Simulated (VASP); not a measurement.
A run of VASP 6.6.1 is set up as follows.

Contents of INCAR:

```
ALGO = Normal
DIPOL = 0.5 0.5 0.518
EDIFF = 1E-6
ENCUT = 520
GGA = PE
GGA_COMPAT = F
IDIPOL = 3
ISIF = 2
ISMEAR = 0
ISPIN = 2
LASPH = T
LCHARG = T
LDIPOL = T
LELF = T
LORBIT = 11
LREAL = F
LVACPOTAV = T
LVHAR = T
LWAVE = F
MAGMOM = 0 0 0 0 1 1 1
NBANDS = 26
NELM = 200
NELMDL = -8
PREC = Accurate
SIGMA = 0.1
```

KPOINTS

```
k-points
0
Gamma
  4 4 1
```

Contents of POSCAR:

```
Al4N3
1.0
    3.5515652600     -3.5515652600      0.0000000000
    3.5515652600      3.5515652600      0.0000000000
    0.0000000000      0.0000000000     19.0000000000
Al N
4 3
Direct
    0.7500000000      0.2500000000      0.4680064600
    0.2500000000      0.7500000000      0.4680064600
    0.2500000000      0.2500000000      0.5319935400
    0.7500000000      0.7500000000      0.5319935400
    0.7500000000      0.2500000000      0.3712713800
    0.2500000000      0.2500000000      0.6287286200
    0.7500000000      0.7500000000      0.6287286200
```

Potentials or basis: VASP PAW PBE potentials, release 64 (Al, N).

The run is started by

```console
$ cat potpaw_PBE.64/Al/POTCAR potpaw_PBE.64/N/POTCAR > POTCAR
$ mpirun -np 1 vasp_std > vasp.out
```

Estimate the net moment.

5.01 μB per cell.

Estimate the largest force.

0.331 eV/Å.

What does it give for the site moments?

Al -0.01, -0.03, +0.00; N +1.09, +1.14 μB.

Forces in eV/Å, atoms in the order of the input:
```
Al   0.000  0.000  0.146
Al   0.000  0.000 -0.052
Al   0.000  0.000 -0.104
Al   0.000  0.000 -0.104
N    0.000  0.000 -0.331
N    0.000  0.000  0.222
N    0.000  0.000  0.222
```

Timing: the PBE single point behind this (7 atoms in its input) took 6.9 min on one MPI rank of Intel Xeon 6975P-C (Granite Rapids). The host was shared with other jobs, which can slow a run.
